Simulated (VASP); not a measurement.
# Al (P6_3/mmc) in VASP: single point with r2SCAN

Aim: the single point of Al with r2SCAN.

All numbers are computed with VASP 6.6.1; they aren't measurements. Logs are shortened: lines on timing, memory, paths and dates and some standing lists are left out, and cuts for length are marked.

## 1. The cell of the first run

It takes space group P6_3/mmc (No. 194, hexagonal). Conventional cell: a = 2.849 Å, b = 2.849 Å, c = 4.931 Å, α = 90.00°, β = 90.00°, γ = 120.00°. Al (site symmetry -6m2) has 12 Al at 2.85 to 2.96 Å within 3.8 Å.

This isn't the form of Al at room conditions, which is fcc.

## 2. Single point, r2SCAN (17.34 Å³/atom)

Contents of POSCAR:

```
Al
1.0
    2.8494655872      0.0000000000      0.0000000000
   -1.4247327935      2.4677095857      0.0000000000
    0.0000000000      0.0000000000      4.9308948445
Al
2
Direct
    0.3333333333      0.6666666667      0.2500000000
    0.6666666667      0.3333333333      0.7500000000
```

Contents of INCAR.step1:

```
SYSTEM = Al
  ALGO = Normal
  EDIFF = 1E-5
  ENCUT = 550
  GGA = PE
  GGA_COMPAT = .False.
  ISMEAR = -1
  LASPH = .True.
  LCHARG = .False.
  LREAL = .False.
  LWAVE = .True.
  NBANDS = 10
  NELM = 120
  PREC = Accurate
  SIGMA = 0.05
```

Contents of INCAR.step2:

```
SYSTEM = Al
  ALGO = Normal
  EDIFF = 1E-6
  ENCUT = 550
  GGA_COMPAT = .False.
  ISIF = 2
  ISMEAR = -1
  ISTART = 1
  LASPH = .True.
  LCHARG = .False.
  LMIXTAU = .True.
  LREAL = .False.
  LWAVE = .False.
  METAGGA = R2SCAN
  NBANDS = 10
  NELM = 120
  PREC = Accurate
  SIGMA = 0.05
```

Contents of KPOINTS:

```
k-points
0
Gamma
  11 11 6
  0 0 0
```

Potentials or basis: VASP PAW PBE potentials, release 64 (Al).

On the command line:

```console
cat potpaw_PBE.64/Al/POTCAR > POTCAR
cp INCAR.step1 INCAR
mpirun -np 1 vasp_std > vasp.out
cp INCAR.step2 INCAR
mpirun -np 1 vasp_std > vasp.out
```

OUTCAR:

```text
SYSTEM = Al
   EDIFF = 1E-6
   ENCUT = 550
   ISIF = 2
   ISMEAR = -1
   ISTART = 1
   LASPH = .True.
   LREAL = .False.
   METAGGA = R2SCAN
   NELM = 120
   PREC = Accurate

 ion  position               nearest neighbor table
   1  0.333  0.667  0.250-   2 2.96   2 2.96   2 2.96   2 2.96   2 2.96   2 2.96
   2  0.667  0.333  0.750-   1 2.96   1 2.96   1 2.96   1 2.96   1 2.96   1 2.96

  LATTYP: Found a hexagonal cell.
 ALAT       =     2.8494655872
 C/A-ratio  =     1.7304630267

  Lattice vectors:

 A1 = (   2.8494655872,   0.0000000000,   0.0000000000)
 A2 = (  -1.4247327935,   2.4677095857,   0.0000000000)
 A3 = (   0.0000000000,   0.0000000000,   4.9308948445)

Analysis of symmetry for initial positions (statically):
=====================================================================
 Subroutine PRICEL returns:
 Original cell was already a primitive cell.

 Routine SETGRP: Setting up the symmetry group for a
 hexagonal supercell.

 Subroutine GETGRP returns: Found 24 space group operations
 (whereof 12 operations were pure point group operations)
 out of a pool of 24 trial point group operations.

The static configuration has the point symmetry D_3d.
 The point group associated with its full space group is D_6h.

Analysis of symmetry for dynamics (positions and initial velocities):
=====================================================================
 Subroutine PRICEL returns:
 Original cell was already a primitive cell.

 Routine SETGRP: Setting up the symmetry group for a
 hexagonal supercell.

 Subroutine GETGRP returns: Found 24 space group operations
 (whereof 12 operations were pure point group operations)
 out of a pool of 24 trial point group operations.

The dynamic configuration has the point symmetry D_3d.
 The point group associated with its full space group is D_6h.

 Subroutine INISYM returns: Found 24 space group operations
 (whereof 12 operations are pure point group operations),
 and found     1 'primitive' translations

----------------------------------------------------------------------------------------

                                     Primitive cell

  volume of cell :      34.6723

  direct lattice vectors                    reciprocal lattice vectors
     2.849465587  0.000000000  0.000000000     0.350942999  0.202617035  0.000000000
    -1.424732794  2.467709586  0.000000000     0.000000000  0.405234070  0.000000000
     0.000000000  0.000000000  4.930894845     0.000000000  0.000000000  0.202802946

  length of vectors
     2.849465587  2.849465587  4.930894845     0.405234070  0.405234070  0.202802946

  position of ions in fractional coordinates (direct lattice)
     0.333333333  0.666666667  0.250000000
     0.666666667  0.333333333  0.750000000

  ion indices of the primitive-cell ions
   primitive index   ion index
                 1           1
                 2           2

----------------------------------------------------------------------------------------

 KPOINTS: k-points

Automatic generation of k-mesh.
 Grid dimensions read from file:
 generate k-points for:   11   11    6

 Generating k-lattice:

  Cartesian coordinates                     Fractional coordinates (reciprocal lattice)
     0.031903909  0.018419730  0.000000000     0.090909091  0.000000000  0.000000000
     0.000000000  0.036839461  0.000000000     0.000000000  0.090909091  0.000000000
     0.000000000  0.000000000  0.033800491     0.000000000  0.000000000  0.166666667

  Length of vectors
     0.036839461  0.036839461  0.033800491

  Shift w.r.t. Gamma in fractional coordinates (k-lattice)
     0.000000000  0.000000000  0.000000000

 Subroutine IBZKPT returns following result:
 ===========================================

 Found     64 irreducible k-points:

 Following reciprocal coordinates:
            Coordinates               Weight
  0.000000  0.000000  0.000000      1.000000
  0.090909 -0.000000  0.000000      6.000000
  0.181818 -0.000000  0.000000      6.000000
  0.272727  0.000000  0.000000      6.000000
  0.363636 -0.000000  0.000000      6.000000
  0.454545 -0.000000  0.000000      6.000000
[... 16 lines left out ...]
  0.090909  0.090909  0.166667     12.000000
  0.181818  0.090909  0.166667     24.000000
 [... further k-points ...]
   k-points           NKPTS =     64   k-points in BZ     NKDIM =     64   number of bands    NBANDS=     10
   number of dos      NEDOS =    301   number of ions     NIONS =      2
   total plane-waves  NPLWV =  23040
   dimension x,y,z NGX =    24 NGY =   24 NGZ =   40
   dimension x,y,z NGXF=    48 NGYF=   48 NGZF=   80
   ions per type =               2
   NGX,Y,Z   is equivalent  to a cutoff of  14.00, 14.00, 13.49 a.u.
   NGXF,Y,Z  is equivalent  to a cutoff of  28.00, 28.00, 26.97 a.u.
 SYSTEM =  Al
   PREC   = accura    normal or accurate (medium, high low for compatibility)
   ISTART =      1    job   : 0-new  1-cont  2-samecut
   ICHARG =      0    charge: 1-file 2-atom 10-const
   ISPIN  =      1    spin polarized calculation?
   LNONCOLLINEAR =      F non collinear calculations
   LSORBIT =      F    spin-orbit coupling
   LASPH  =      T    aspherical Exc in radial PAW
   ENCUT  =  550.0 eV  40.42 Ry    6.36 a.u.   5.45  5.45  9.43*2*pi/ulx,y,z
   NELM   =    120;   NELMIN=  2; NELMDL=  0     # of ELM steps
   EDIFF  = 0.1E-05   stopping-criterion for ELM
   LREAL  =      F    real-space projection
   EDIFFG = 0.1E-04   stopping-criterion for IOM
   NSW    =      0    number of steps for IOM
   IBRION =     -1    ionic relax: 0-MD 1-quasi-New 2-CG
   NFREE  =      0    steps in history (QN), initial steepest desc. (CG)
   ISIF   =      2    stress and relaxation
   ISYM   =      2    0-nonsym 1-usesym 2-fastsym
   POTIM  = 0.5000    time-step for ionic-motion
   TEBEG  =    0.0;   TEEND  =   0.0 temperature during run
   PSTRESS=    0.0 pullay stress
   NELECT =       6.0000    total number of electrons
   NUPDOWN=      -1.0000    fix difference up-down
   EMIN   =  10.00;   EMAX   =-10.00  energy-range for DOS
   EFERMI =   0.00;   METHOD = LEGACY
   ISMEAR =    -1;   SIGMA  =   0.05  broadening in eV -4-tet -1-fermi 0-gaus
   EFERMI_NEDOS =   21; number of points for ismear=-14 and -15
   IALGO  =     38    algorithm
   IMIX   =      4    mixing-type and parameters
     AMIX     =   0.40;   BMIX     =  1.00
     AMIX_MAG =   1.60;   BMIX_MAG =  1.00
  volume/ion in A,a.u.               =      17.34       116.99
  Fermi-wavevector in a.u.,A,eV,Ry     =   0.912286  1.723970 11.323654  0.832265
  Thomas-Fermi vector in A             =   2.036664
   LORBIT       =      0    0 simple, 1 ext, 2 COOP (PROOUT), +10 PAW based schemes
   METAGGA = R2SCAN    functional components
   LHFCALC =     F    Hartree Fock is set to
   AEXX    =    0.0000 exact exchange contribution
   IVDW    =     0    specifies the selected vdW correction
   LEPSILON=     F    determine dielectric tensor
   LRPA    =     F    only Hartree local field effects (RPA)
 non-spin polarized calculation
  energy-cutoff  :      550.00
  volume of cell :       34.67
 maximum number of plane-waves:      1051
 NGX is ok and might be reduce to    24

 number of electron       6.0000000 magnetization

 Free energy of the ion-electron system (eV)
  ---------------------------------------------------
  ext. energy  EPLUGINS =         0.00000000
  ---------------------------------------------------
  free energy    TOTEN  =       -13.35093814 eV

  energy without entropy =      -13.34680329  energy(sigma->0) =      -13.34887072

 E-fermi :   7.5379     XC(G=0): -10.7323

 val. band max:        7.5012968815   @ k =   0.4545  -0.0000   0.0000
 cond. band min:       7.6853455885   @ k =   0.3636   0.0909   0.3333
 fundamental gap:      0.1840487070
 Fermi energy:         7.5379182871

 k-point     1 :       0.0000    0.0000    0.0000
  band No.  band energies     occupation
      1      -3.9943      2.00000
      2       2.3196      2.00000
      3       2.4139      2.00000
      4      19.1171      0.00000
      5      19.4047      0.00000
      6      19.4047      0.00000
      7      19.6315      0.00000
      8      19.6315      0.00000
      9      20.4153      0.00000
     10      22.8478      0.00000

 k-point     2 :       0.0909   -0.0000    0.0000
  band No.  band energies     occupation
      1      -3.7804      2.00000
      2       2.5273      2.00000
      3       2.6157      2.00000
      4      16.2036      0.00000
      5      17.6903      0.00000
      6      18.6916      0.00000
      7      20.0843      0.00000
      8      20.5125      0.00000
      9      21.6413      0.00000
     10      21.9475      0.00000

 k-point     3 :       0.1818   -0.0000    0.0000
  band No.  band energies     occupation
      1      -3.1405      2.00000
      2       3.1444      2.00000
      3       3.2211      2.00000
      4      12.6342      0.00000
      5      16.2315      0.00000
      6      17.1782      0.00000
      7      18.4675      0.00000
      8      18.6375      0.00000
      9      21.1535      0.00000
     10      21.1990      0.00000

 k-point     4 :       0.2727    0.0000    0.0000
  band No.  band energies     occupation
      1      -2.0802      2.00000
      2       4.1434      2.00000
      3       4.2294      2.00000
      4       9.3283      0.00000
      5      14.7194      0.00000
      6      15.1383      0.00000
      7      15.3455      0.00000
      8      17.0205      0.00000
      9      20.2990      0.00000
     10      21.1488      0.00000
[... 222 lines left out ...]
 k-point    22 :       0.4545   -0.0000    0.1667
  band No.  band energies     occupation
      1       1.4292      2.00000
      2       3.6198      2.00000
      3       5.6855      2.00000
      4       7.7718      0.01843
      5       9.7681      0.00000
      6      11.8173      0.00000
      7      14.2016      0.00000
      8      15.8738      0.00000
      9      17.9046      0.00000
     10      19.7057      0.00000

 k-point    23 :       0.0909    0.0909    0.1667
  band No.  band energies     occupation
      1      -3.1741      2.00000
      2       1.0703      2.00000
      3       5.2072      2.00000
      4      14.5300      0.00000
      5      14.7689      0.00000
      6      17.0689      0.00000
      7      18.5862      0.00000
      8      18.5917      0.00000
      9      21.0982      0.00000
     10      21.4484      0.00000

 k-point    24 :       0.1818    0.0909    0.1667
  band No.  band energies     occupation
      1      -2.3250      2.00000
      2       1.8938      2.00000
      3       5.9928      2.00000
      4      11.2327      0.00000
      5      13.2788      0.00000
      6      15.2434      0.00000
      7      17.1288      0.00000
      8      17.8278      0.00000
      9      19.1826      0.00000
     10      20.5682      0.00000

 [... further k-points ...]
[... 5 lines left out ...]
  --------------------------------------------------------------------------------------
  -------------------------------------------------------------------------------------
  Total       -0.9399600     -0.9399600     -1.8942960     -0.0000000      0.0000000     -0.0000000
  in kB      -43.4346906    -43.4346906    -87.5336881     -0.0000000      0.0000000     -0.0000000
  external PRESSURE =     -58.1343564 kB  Pullay stress =       0.0000000 kB

 VOLUME and BASIS-vectors are now :
 -----------------------------------------------------------------------------
  energy-cutoff  :      550.00
  volume of cell :       34.67
      direct lattice vectors                 reciprocal lattice vectors
     2.849465587  0.000000000  0.000000000     0.350942999  0.202617035  0.000000000
    -1.424732794  2.467709586  0.000000000     0.000000000  0.405234070  0.000000000
     0.000000000  0.000000000  4.930894845     0.000000000  0.000000000  0.202802946

 POSITION                                       TOTAL-FORCE (eV/Angst)
 -----------------------------------------------------------------------------------
     -0.00000      1.64514      1.23272        -0.000000      0.000000      0.000000
      1.42473      0.82257      3.69817         0.000000     -0.000000      0.000000
 -----------------------------------------------------------------------------------
    total drift:                                0.000000     -0.000000     -0.000000

  FREE ENERGIE OF THE ION-ELECTRON SYSTEM (eV)
  ---------------------------------------------------
  free  energy   TOTEN  =       -13.3509381402 eV

  energy  without entropy=      -13.3468032905  energy(sigma->0) =      -13.34887072
```

It took 53 s on 1 thread of Intel Xeon Platinum 8259CL at 2.50GHz (Skylake/Cascade Lake), shared host; peak memory 0.17 GiB.

Results:

```yaml
Free_energy: -13.3509 eV
Pressure: -5.8 GPa
Band_gap_on_the_k_mesh: zero (bands 3 and 4 overlap by 6.61 eV)
```

Levels at points of the mesh, in eV from the Fermi level:
| k point | band 1 | band 2 | band 3 | band 4 | band 5 | band 6 | band 7 | band 8 |
| --- | --- | --- | --- | --- | --- | --- | --- | --- |
| (0.00, 0.00, 0.00) | -11.53 | -5.22 | -5.12 | 11.58 | 11.87 | 11.87 | 12.09 | 12.09 |
| (0.00, 0.00, 0.50) | -9.92 | -9.92 | 2.46 | 2.46 | 12.94 | 12.94 | 12.94 | 12.94 |

Caveat: the cell stands under tension; the PAW data sets were made with another functional, which shifts forces and pressure a little.

The gap in the log of VASP goes by the Fermi energy; the results here count the filled bands.